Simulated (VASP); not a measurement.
Wanted: the native input for a VASP 6.6.1 run.

- Task: single point
- Functional: PBE
- Potentials or basis: VASP PAW PBE potentials, release 64 (Cd, Te, Hg)
- Cutoff: 520 eV
- k mesh: 4 × 4 × 3
- Occupations: gaussian, width 0.1 eV
- Spin: no spin polarisation
- Dipole correction: no
- Further INCAR settings: LREAL = Auto; ALGO = Normal; EDIFF = 1e-06; NBANDS = 126

The structure of Cd2HgTe3 lies in POSCAR:

```
Cd2HgTe3
1.0
   -6.6814750000     -6.6510870000     -0.0017650000
    0.0017290000      6.6511160000      6.6806250000
   -6.6271780000      6.5946910000     -6.6262510000
Cd Te Hg
8 12 4
Direct
    0.5002442111      0.0001588379      0.9976715005
    0.0003933907      0.0002439093      0.9978610318
    0.8339188869      0.1668504397      0.6656864929
    0.3341630947      0.1672681483      0.6659609921
    0.5001784284      0.5003446200      0.9978852436
    0.0006967305      0.5005787725      0.9979941689
    0.8334374120      0.6668070672      0.6655901231
    0.3336900607      0.6665343927      0.6658775670
    0.3339580732      0.1669772553      0.9162985769
    0.8336358446      0.1669723296      0.9160383695
    0.6673006956      0.3334949289      0.5841980454
    0.1671329518      0.3333016172      0.5838684241
    0.5004355761      0.5009204334      0.2478785879
    0.0000571295      0.5005254422      0.2480017551
    0.3338019811      0.6669656613      0.9159980478
    0.8336624087      0.6668921749      0.9159924136
    0.6669928724      0.8335754390      0.5839895898
    0.1670991796      0.8336472394      0.5843851822
    0.5002614477      0.0008897427      0.2478195519
    0.0007039952      0.0008772940      0.2477162105
    0.6666726994      0.3338940632      0.3325037842
    0.1671201072      0.3344887643      0.3321734225
    0.6674479866      0.8347600554      0.3324131284
    0.1668577729      0.8340405535      0.3325285808
```

These files were run (other wordings do the same):

INCAR

```
ALGO = Normal ; EDIFF = 1E-6
ENCUT = 520 ; GGA = PE
ISIF = 2 ; ISMEAR = 0
LASPH = T ; LCHARG = F
LREAL = Auto ; LUSENCCL = F
LWAVE = F ; NBANDS = 126
NELM = 80 ; PREC = Accurate
SIGMA = 0.1
```

KPOINTS

```
k-points
0
Gamma
  4 4 3
```

Potentials or basis: VASP PAW PBE potentials, release 64 (Cd, Te, Hg).

Command:

```sh
$ cat potpaw_PBE.64/Cd/POTCAR potpaw_PBE.64/Te/POTCAR potpaw_PBE.64/Hg/POTCAR > POTCAR
$ mpirun -np 1 vasp_std > vasp.out
```

It gave:

```json
{
  "Pressure": "-0.3 GPa",
  "Largest force": "0.056 eV/Å",
  "Band gap on the k mesh": "0.01 eV"
}
```

Caveat: spin-orbit coupling is left out, which moves the levels of the heavy elements.

Run time: 2.1 min on 1 × NVIDIA H100 80GB with 1 thread of Intel Xeon 8481C, on a shared host, peak memory 2.7 GiB.
